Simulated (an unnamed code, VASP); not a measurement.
**PtSe: VASP beside the unnamed code**

The input POSCAR:

```
PtSe
1.0
    0.0000000000      2.7984111300      2.7984111300
    2.7984111300      0.0000000000      2.7984111300
    2.7984111300      2.7984111300      0.0000000000
Pt Se
1 1
Direct
    0.5000000000      0.5000000000      0.5000000000
    0.0000000000      0.0000000000      0.0000000000
```

Contents of INCAR.step1:

```
  PREC = Accurate
  ENCUT = 600
  EDIFF = 1E-5
  ISMEAR = -1
  SIGMA = 0.05
  LREAL = False
  LASPH = True
  NELM = 60
  ALGO = Normal
  LWAVE = True
  LCHARG = False
  GGA = PE
  NBANDS = 15
```

INCAR.step2

```
  PREC = Accurate
  ENCUT = 600
  EDIFF = 1E-7
  ISMEAR = -1
  SIGMA = 0.05
  LREAL = False
  LASPH = True
  NELM = 60
  ALGO = Normal
  ISIF = 3
  LWAVE = False
  LCHARG = False
  GGA = B3
  LHFCALC = True
  AEXX = 0.2
  AGGAX = 0.72
  AGGAC = 0.81
  ALDAC = 0.19
  PRECFOCK = Normal
  IBRION = 2
  NSW = 60
  EDIFFG = -0.01
  ISTART = 1
```

Contents of KPOINTS:

```
Automatic mesh
0
Gamma
  4 4 4
```

input.yaml

```yaml
crystal:
  lattice:
    - [0.0, 2.79841113, 2.79841113]
    - [2.79841113, 0.0, 2.79841113]
    - [2.79841113, 2.79841113, 0.0]
  atoms:
    - { symbol: Pt, position: [0.5, 0.5, 0.5] }
    - { symbol: Se, position: [0.0, 0.0, 0.0] }
hamiltonian:
  xc: b3lyp
  pseudopotentials: { kind: paw }
kpoints:
  mp_grid: { grid: [4, 4, 4] }
scf:
  occupations: { method: fermi_dirac, width: 0.05 }
output:
  forces: true
  stress: true
  eigenvalues: true
  write_density: true
  write_potential: true
  elf: true
  volumetric_format: npy
relax:
  f_tol: 0.01
  max_steps: 40
  cell: { stress_tol: 0.05 }
```

Alike in both runs: task relaxation of cell and atoms; functional B3LYP; k mesh 4 × 4 × 4; occupations fermi-dirac, width 0.05 eV; no spin polarisation.

|  | VASP | unnamed code |
| --- | --- | --- |
| version | VASP 6.6.1 | unnamed code |
| potentials or method | VASP PAW PBE potentials, release 64 (Pt, Se) | unnamed-code PAW |
| plane-wave cutoff (eV) | 600 | 420 |
| valence electrons in the cell | 16 | 34 |

```tsv
	VASP	unnamed code	unnamed code less VASP
gap on the k mesh at the Fermi level, each at its own relaxed structure (eV)	none	none	-
relaxed volume (Å³/atom)	19.18	19.58	+0.394
relaxed length of the cell vector where the two differ most in proportion (Å)	3.786	3.812	+0.0257
```

VASP's potentials were made for PBE, not for B3LYP. A gap of «none» marks a metal or a gap that the smearing closes. VASP's potentials hold 16 valence electrons a cell and the unnamed code's 34, so a difference there can come from the potentials and not from the codes.

The k mesh is coarse, so the values compare programs but aren't converged. Spin-orbit coupling is off throughout. Noted on the unnamed code's run: the plane-wave basis is chosen anew once the cell has moved, so the energies of steps on either side of that aren't comparable.

Cost of the runs:

- unnamed code: 31 s of wall time on 1 NVIDIA H100 GPU, with 2 threads of an AMD EPYC 7R13 (Zen 3).

Each time is that of a single run on a host shared with other jobs, which can slow it. The unnamed code's time covers its whole relaxation, of 5 steps. The unnamed code was a development build. These times show the scale of the cost.
